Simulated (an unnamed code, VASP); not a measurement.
**C: VASP beside the unnamed code**

The input INCAR:

```
SYSTEM = C
PREC     = Accurate       ! precision mode
ENCUT    = 520            ! plane-wave cutoff, eV
EDIFF    = 1E-6           ! SCF threshold, eV
ISMEAR   = 0              ! smearing method
SIGMA    = 0.05           ! smearing width, eV
LREAL    = Auto         
LASPH    = .TRUE.         ! aspherical terms in the spheres
NELM     = 100            ! most SCF steps
ALGO     = Normal         ! electronic algorithm
ISIF     = 2              ! what is computed and relaxed
LWAVE    = .FALSE.        ! write WAVECAR
LCHARG   = .FALSE.        ! write CHGCAR
GGA      = PE             ! functional
NBANDS   = 43             ! bands
```

Contents of KPOINTS:

```
Automatic mesh
0
G
  6 6 6
  0 0 0
```

POSCAR

```
C
1.0
    3.5715485858      0.0000000000     -3.5715485858
    0.0000000000      3.5715485858     -3.5715485858
    3.5715485858      3.5715485858      0.0000000000
C
15
Direct
    0.2500000000      0.2500000000      0.2500000000
    0.2500000000      0.7500000000      0.7500000000
    0.2500000000      0.7500000000      0.2500000000
    0.7500000000      0.2500000000      0.7500000000
    0.7500000000      0.2500000000      0.2500000000
    0.7500000000      0.7500000000      0.7500000000
    0.7500000000      0.7500000000      0.2500000000
    0.1250000000      0.1250000000      0.1250000000
    0.1250000000      0.1250000000      0.6250000000
    0.1250000000      0.6250000000      0.1250000000
    0.2518889761      0.4843750000      0.6318680119
    0.6250000000      0.1250000000      0.1250000000
    0.6250000000      0.1250000000      0.6250000000
    0.6250000000      0.6250000000      0.1250000000
    0.6250000000      0.6250000000      0.6250000000
```

Input for the unnamed code:

```yaml
crystal:
  lattice:
    - [3.5715485858, 0.0, -3.5715485858]
    - [0.0, 3.5715485858, -3.5715485858]
    - [3.5715485858, 3.5715485858, 0.0]
  atoms:
    - { symbol: C, position: [0.25, 0.25, 0.25] }
    - { symbol: C, position: [0.25, 0.75, 0.75] }
    - { symbol: C, position: [0.25, 0.75, 0.25] }
    - { symbol: C, position: [0.75, 0.25, 0.75] }
    - { symbol: C, position: [0.75, 0.25, 0.25] }
    - { symbol: C, position: [0.75, 0.75, 0.75] }
    - { symbol: C, position: [0.75, 0.75, 0.25] }
    - { symbol: C, position: [0.125, 0.125, 0.125] }
    - { symbol: C, position: [0.125, 0.125, 0.625] }
    - { symbol: C, position: [0.125, 0.625, 0.125] }
    - { symbol: C, position: [0.2518889761, 0.484375, 0.6318680119] }
    - { symbol: C, position: [0.625, 0.125, 0.125] }
    - { symbol: C, position: [0.625, 0.125, 0.625] }
    - { symbol: C, position: [0.625, 0.625, 0.125] }
    - { symbol: C, position: [0.625, 0.625, 0.625] }
basis:
  ecutwfc: 420
kpoints:
  mp_grid: { grid: [6, 6, 6] }
hamiltonian:
  xc: pbe
  pseudopotentials: { kind: paw, paw: { folder: soft_1 } }
scf:
  occupations: { method: gaussian, width: 0.05 }
output:
  forces: true
  stress: true
  eigenvalues: true
  write_density: true
  write_potential: true
  elf: true
  volumetric_format: npy
```

Change from the starting cell: C vacancy; atom 11 moved 0.375 of the way to it and -0.350 Å across, host rigid.

Alike in both runs: task single point; functional PBE; k mesh 6 × 6 × 6; occupations gaussian, width 0.05 eV; no spin polarisation.

```csv
,VASP,unnamed code
version,VASP 6.6.1,unnamed code
potentials or method,"VASP PAW PBE potentials, release 64 (C)","scalar-relativistic, plane waves, PAW"
plane-wave cutoff (eV),520,420
valence electrons in the cell,60,60
```

VASP gave:

- gap on the k mesh at the Fermi level (eV): none
- pressure (GPa): -8.3
- traceless stress, the component that is largest in VASP (GPa): 15.32
- rms of the force components (eV/Å): 1.495

Q: What did the unnamed code give for the same quantities?

A: gap on the k mesh at the Fermi level (eV): none; pressure (GPa): -9.1; traceless stress, the component that is largest in VASP (GPa): 15.35; rms of the force components (eV/Å): 1.502.

Atom by atom the forces differ by 0.009 eV/Å (rms over components). A gap of «none» marks a metal or a gap that the smearing closes. The functional is the same, so the differences come from potentials, cutoffs and numerics.

Run times:

|  | VASP | unnamed code |
| --- | --- | --- |
| wall time | not given | 5.9 s |
| run on | 1 core | 4 threads |
| processor | Intel Xeon 8259CL | Intel Xeon Platinum 8488C (Sapphire Rapids) |
| launch command | `mpirun -np 1 vasp_std > vasp.out` | `dft run input.yaml --threads 4 --pin off --max-ram 8192MiB --backend cpu --events-out ev --progress --plain --runs-dir out` |

Each run was timed once on a host shared with other jobs, which can slow it. A time includes anything else that the run computed. The unnamed code was a development build. These times show the scale of the cost.
